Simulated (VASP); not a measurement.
# Zn5O3 (Im-3m) in VASP: single point with PBE

Aim: the single point of Zn5O3 with PBE.

Program: VASP 6.6.1. These are calculated values, not measurements. Logs are shortened: lines on timing, memory, paths and dates and some standing lists are left out, and cuts for length are marked.

## (1) The cell of the first run

The structure is cubic, space group Im-3m (No. 229). The conventional cell has a = 5.718 Å, b = 5.718 Å, c = 5.718 Å, α = 90.00°, β = 90.00°, γ = 90.00°. Zn (site symmetry m-3m) has 8 Zn at 2.48 Å and 6 O at 2.86 Å within 3.3 Å. Zn (site symmetry -3m) has 8 Zn at 2.48 to 2.86 Å and 6 O at 2.48 Å within 3.3 Å. Within 3.3 Å of O (site symmetry 4/mmm) lie 10 Zn at 2.48 to 2.86 Å and 4 O at 2.86 Å.

The cell was generated, and may not be a known phase.

## (2) Single point, PBE

The input, INCAR:

```
SYSTEM = Zn5O3
PREC = Accurate
ENCUT = 600
EDIFF = 1E-6
ISMEAR = 0
SIGMA = 0.2
LREAL = .False.
LASPH = .True.
NELM = 120
ALGO = Normal
ISIF = 2
LWAVE = .False.
LCHARG = .False.
GGA = PE
NBANDS = 49
GGA_COMPAT = .False.
```

The input, KPOINTS:

```
regular mesh
0
Gamma
  4 4 4
  0 0 0
```

The input, POSCAR:

```
Zn5O3
1.0
   -2.8589023222      2.8589023222      2.8589023222
    2.8589023222     -2.8589023222      2.8589023222
    2.8589023222      2.8589023222     -2.8589023222
Zn O
5 3
Direct
    0.0000000000      0.0000000000      0.0000000000
    0.0000000000      0.0000000000      0.5000000000
    0.0000000000      0.5000000000      0.0000000000
    0.5000000000      0.0000000000      0.0000000000
    0.5000000000      0.5000000000      0.5000000000
    0.0000000000      0.5000000000      0.5000000000
    0.5000000000      0.5000000000      0.0000000000
    0.5000000000      0.0000000000      0.5000000000
```

Potentials or basis: VASP PAW PBE potentials, release 64 (Zn, O).

The run is started by

```console
cat potpaw_PBE.64/Zn/POTCAR potpaw_PBE.64/O/POTCAR > POTCAR
mpirun -np 1 vasp_std > vasp.out
```

OUTCAR:

```text
SYSTEM = Zn5O3
   PREC = Accurate
   ENCUT = 600
   EDIFF = 1E-6
   ISMEAR = 0
   LREAL = .False.
   LASPH = .True.
   NELM = 120
   ISIF = 2
   GGA = PE

 ion  position               nearest neighbor table
   1  0.000  0.000  0.000-   2 2.48   3 2.48   4 2.48   5 2.48   2 2.48   3 2.48   4 2.48   5 2.48

   2  0.000  0.000  0.500-   1 2.48   6 2.48   7 2.48   8 2.48   1 2.48   6 2.48   8 2.48   7 2.48
                             4 2.86   3 2.86   5 2.86   4 2.86   5 2.86   3 2.86
   3  0.000  0.500  0.000-   1 2.48   6 2.48   7 2.48   8 2.48   6 2.48   1 2.48   7 2.48   8 2.48
                             4 2.86   2 2.86   5 2.86   5 2.86   4 2.86   2 2.86
   4  0.500  0.000  0.000-   1 2.48   6 2.48   7 2.48   8 2.48   8 2.48   7 2.48   1 2.48   6 2.48
                             3 2.86   5 2.86   5 2.86   2 2.86   3 2.86   2 2.86
   5  0.500  0.500  0.500-   1 2.48   6 2.48   7 2.48   8 2.48   7 2.48   8 2.48   6 2.48   1 2.48
                             3 2.86   4 2.86   4 2.86   3 2.86   2 2.86   2 2.86
   6  0.000  0.500  0.500-   2 2.48   3 2.48   4 2.48   5 2.48   3 2.48   2 2.48   5 2.48   4 2.48

   7  0.500  0.500  0.000-   2 2.48   3 2.48   4 2.48   5 2.48   5 2.48   4 2.48   3 2.48   2 2.48

   8  0.500  0.000  0.500-   2 2.48   3 2.48   4 2.48   5 2.48   4 2.48   5 2.48   2 2.48   3 2.48

  LATTYP: Found a body centered cubic cell.
 ALAT       =     5.7178046444

  Lattice vectors:

 A1 = (  -2.8589023222,   2.8589023222,   2.8589023222)
 A2 = (   2.8589023222,  -2.8589023222,   2.8589023222)
 A3 = (   2.8589023222,   2.8589023222,  -2.8589023222)

Analysis of symmetry for initial positions (statically):
=====================================================================
 Subroutine PRICEL returns:
 Original cell was already a primitive cell.

 Routine SETGRP: Setting up the symmetry group for a
 body centered cubic supercell.

 Subroutine GETGRP returns: Found 48 space group operations
 (whereof 48 operations were pure point group operations)
 out of a pool of 48 trial point group operations.

The static configuration has the point symmetry O_h .

Analysis of symmetry for dynamics (positions and initial velocities):
=====================================================================
 Subroutine PRICEL returns:
 Original cell was already a primitive cell.

 Routine SETGRP: Setting up the symmetry group for a
 body centered cubic supercell.

 Subroutine GETGRP returns: Found 48 space group operations
 (whereof 48 operations were pure point group operations)
 out of a pool of 48 trial point group operations.

The dynamic configuration has the point symmetry O_h .

 Subroutine INISYM returns: Found 48 space group operations
 (whereof 48 operations are pure point group operations),
 and found     1 'primitive' translations

----------------------------------------------------------------------------------------

                                     Primitive cell

  volume of cell :      93.4669

  direct lattice vectors                    reciprocal lattice vectors
    -2.858902322  2.858902322  2.858902322     0.000000000  0.174892299  0.174892299
     2.858902322 -2.858902322  2.858902322     0.174892299  0.000000000  0.174892299
     2.858902322  2.858902322 -2.858902322     0.174892299  0.174892299  0.000000000

  length of vectors
     4.951764076  4.951764076  4.951764076     0.247335061  0.247335061  0.247335061

  position of ions in fractional coordinates (direct lattice)
     0.000000000  0.000000000  0.000000000
     0.000000000  0.000000000  0.500000000
     0.000000000  0.500000000  0.000000000
     0.500000000  0.000000000  0.000000000
     0.500000000  0.500000000  0.500000000
     0.000000000  0.500000000  0.500000000
     0.500000000  0.500000000  0.000000000
     0.500000000  0.000000000  0.500000000

  ion indices of the primitive-cell ions
   primitive index   ion index
                 1           1
                 2           2
                 3           3
                 4           4
                 5           5
                 6           6
                 7           7
                 8           8

----------------------------------------------------------------------------------------

 KPOINTS: regular mesh

Automatic generation of k-mesh.
 Grid dimensions read from file:
 generate k-points for:    4    4    4

 Generating k-lattice:

  Cartesian coordinates                     Fractional coordinates (reciprocal lattice)
     0.000000000  0.043723075  0.043723075     0.250000000  0.000000000  0.000000000
     0.043723075  0.000000000  0.043723075     0.000000000  0.250000000  0.000000000
     0.043723075  0.043723075  0.000000000     0.000000000  0.000000000  0.250000000

  Length of vectors
     0.061833765  0.061833765  0.061833765

  Shift w.r.t. Gamma in fractional coordinates (k-lattice)
     0.000000000  0.000000000  0.000000000

 Subroutine IBZKPT returns following result:
 ===========================================

 Found      8 irreducible k-points:

 Following reciprocal coordinates:
            Coordinates               Weight
  0.000000  0.000000  0.000000      1.000000
  0.250000  0.000000  0.000000     12.000000
  0.500000  0.000000  0.000000      6.000000
  0.250000  0.250000  0.000000     24.000000
  0.250000  0.250000  0.250000      2.000000
 -0.250000  0.250000  0.250000      6.000000
  0.500000  0.500000  0.250000     12.000000
  0.500000  0.500000  0.500000      1.000000
   k-points           NKPTS =      8   k-points in BZ     NKDIM =      8   number of bands    NBANDS=     49
   number of dos      NEDOS =    301   number of ions     NIONS =      8
   total plane-waves  NPLWV =  64000
   dimension x,y,z NGX =    40 NGY =   40 NGZ =   40
   dimension x,y,z NGXF=    80 NGYF=   80 NGZF=   80
   ions per type =               5   3
   NGX,Y,Z   is equivalent  to a cutoff of  13.43, 13.43, 13.43 a.u.
   NGXF,Y,Z  is equivalent  to a cutoff of  26.86, 26.86, 26.86 a.u.
 SYSTEM =  Zn5O3
   PREC   = accura    normal or accurate (medium, high low for compatibility)
   ISTART =      0    job   : 0-new  1-cont  2-samecut
   ICHARG =      2    charge: 1-file 2-atom 10-const
   ISPIN  =      1    spin polarized calculation?
   LNONCOLLINEAR =      F non collinear calculations
   LSORBIT =      F    spin-orbit coupling
   LASPH  =      T    aspherical Exc in radial PAW
   ENCUT  =  600.0 eV  44.10 Ry    6.64 a.u.   9.89  9.89  9.89*2*pi/ulx,y,z
   NELM   =    120;   NELMIN=  2; NELMDL= -5     # of ELM steps
   EDIFF  = 0.1E-05   stopping-criterion for ELM
   LREAL  =      F    real-space projection
   EDIFFG = 0.1E-04   stopping-criterion for IOM
   NSW    =      0    number of steps for IOM
   IBRION =     -1    ionic relax: 0-MD 1-quasi-New 2-CG
   NFREE  =      0    steps in history (QN), initial steepest desc. (CG)
   ISIF   =      2    stress and relaxation
   ISYM   =      2    0-nonsym 1-usesym 2-fastsym
   POTIM  = 0.5000    time-step for ionic-motion
   TEBEG  =    0.0;   TEEND  =   0.0 temperature during run
   PSTRESS=    0.0 pullay stress
   NELECT =      78.0000    total number of electrons
   NUPDOWN=      -1.0000    fix difference up-down
   EMIN   =  10.00;   EMAX   =-10.00  energy-range for DOS
   EFERMI =   0.00;   METHOD = LEGACY
   ISMEAR =     0;   SIGMA  =   0.20  broadening in eV -4-tet -1-fermi 0-gaus
   EFERMI_NEDOS =   21; number of points for ismear=-14 and -15
   IALGO  =     38    algorithm
   IMIX   =      4    mixing-type and parameters
     AMIX     =   0.40;   BMIX     =  1.00
     AMIX_MAG =   1.60;   BMIX_MAG =  1.00
  volume/ion in A,a.u.               =      11.68        78.84
  Fermi-wavevector in a.u.,A,eV,Ry     =   1.541300  2.912634 32.322059  2.375604
  Thomas-Fermi vector in A             =   2.647265
   LORBIT       =      0    0 simple, 1 ext, 2 COOP (PROOUT), +10 PAW based schemes
   GGA     = PE    functional components
   LHFCALC =     F    Hartree Fock is set to
   AEXX    =    0.0000 exact exchange contribution
   IVDW    =     0    specifies the selected vdW correction
   LEPSILON=     F    determine dielectric tensor
   LRPA    =     F    only Hartree local field effects (RPA)
 non-spin polarized calculation
 Gauss-broadening in eV      SIGMA  =   0.20
  energy-cutoff  :      600.00
  volume of cell :       93.47
 maximum number of plane-waves:      3151
   NGX = 19   NGY = 19   NGZ = 19

 number of electron      77.9999930 magnetization

 Free energy of the ion-electron system (eV)
  ---------------------------------------------------
  ext. energy  EPLUGINS =         0.00000000
  ---------------------------------------------------
  free energy    TOTEN  =       -21.44784985 eV

  energy without entropy =      -21.37326250  energy(sigma->0) =      -21.41055617

 E-fermi :   3.5120     XC(G=0): -11.8978

 val. band max:        3.4366404798   @ k =   0.5000   0.5000   0.2500
 cond. band min:       3.6173777815   @ k =   0.2500   0.2500   0.0000
 fundamental gap:      0.1807373017
 Fermi energy:         3.5120093286

 k-point     1 :       0.0000    0.0000    0.0000
  band No.  band energies     occupation
      1     -15.0321      2.00000
      2     -13.9853      2.00000
      3     -13.9853      2.00000
      4      -5.4188      2.00000
      5      -5.2651      2.00000
      6      -5.2651      2.00000
[... 41 lines left out ...]
     48      10.4797      0.00000
     49      14.6437      0.00000

 k-point     2 :       0.2500    0.0000    0.0000
  band No.  band energies     occupation
      1     -14.8641      2.00000
      2     -14.0938      2.00000
      3     -13.9901      2.00000
      4      -5.4519      2.00000
      5      -5.2283      2.00000
      6      -5.0958      2.00000
[... 304 lines left out ...]
 k-point     8 :       0.5000    0.5000    0.5000
  band No.  band energies     occupation
      1     -14.4625      2.00000
      2     -14.4625      2.00000
      3     -13.7675      2.00000
      4      -4.9828      2.00000
      5      -4.9828      2.00000
      6      -4.9828      2.00000
[... 41 lines left out ...]
     48      13.7491      0.00000
     49      13.7491      0.00000

------------------------ aborting loop because EDIFF is reached ----------------------------------------

  FORCE on cell =-STRESS in cart. coord.  units (eV):
  Direction    XX          YY          ZZ          XY          YZ          ZX
  --------------------------------------------------------------------------------------
  -------------------------------------------------------------------------------------
  Total        0.0896680      0.0896680      0.0896680     -0.0000000     -0.0000000      0.0000000
  in kB        1.5370571      1.5370571      1.5370571     -0.0000000     -0.0000000      0.0000000
  external PRESSURE =       1.5370571 kB  Pullay stress =       0.0000000 kB

 VOLUME and BASIS-vectors are now :
 -----------------------------------------------------------------------------
  energy-cutoff  :      600.00
  volume of cell :       93.47
      direct lattice vectors                 reciprocal lattice vectors
    -2.858902322  2.858902322  2.858902322     0.000000000  0.174892299  0.174892299
     2.858902322 -2.858902322  2.858902322     0.174892299  0.000000000  0.174892299
     2.858902322  2.858902322 -2.858902322     0.174892299  0.174892299  0.000000000

 POSITION                                       TOTAL-FORCE (eV/Angst)
 -----------------------------------------------------------------------------------
      0.00000      0.00000      0.00000        -0.000000     -0.000000      0.000000
      1.42945      1.42945     -1.42945        -0.000000     -0.000000      0.000000
      1.42945     -1.42945      1.42945         0.000000      0.000000      0.000000
     -1.42945      1.42945      1.42945        -0.000000      0.000000     -0.000000
      1.42945      1.42945      1.42945         0.000000     -0.000000     -0.000000
      2.85890      0.00000      0.00000        -0.000000      0.000000     -0.000000
      0.00000      0.00000      2.85890        -0.000000     -0.000000      0.000000
      0.00000      2.85890      0.00000         0.000000      0.000000     -0.000000
 -----------------------------------------------------------------------------------
    total drift:                                0.000000     -0.000000      0.000000

  FREE ENERGIE OF THE ION-ELECTRON SYSTEM (eV)
  ---------------------------------------------------
  free  energy   TOTEN  =       -21.4478498493 eV

  energy  without entropy=      -21.3732624970  energy(sigma->0) =      -21.41055617
```

Wall time 62 s (1 thread of Intel Xeon 8481C, shared host); peak memory 0.24 GiB.

Results:

```yaml
Free_energy: -21.4478 eV
Pressure: 0.2 GPa
Band_gap_on_the_k_mesh: zero (bands 39 and 40 overlap by 2.23 eV)
```

Caveat: the k points lie up to 0.39 Å⁻¹ apart, too coarse for converged energies and pressures of a metal.

The gap in the log of VASP goes by the Fermi energy; the results here count the filled bands.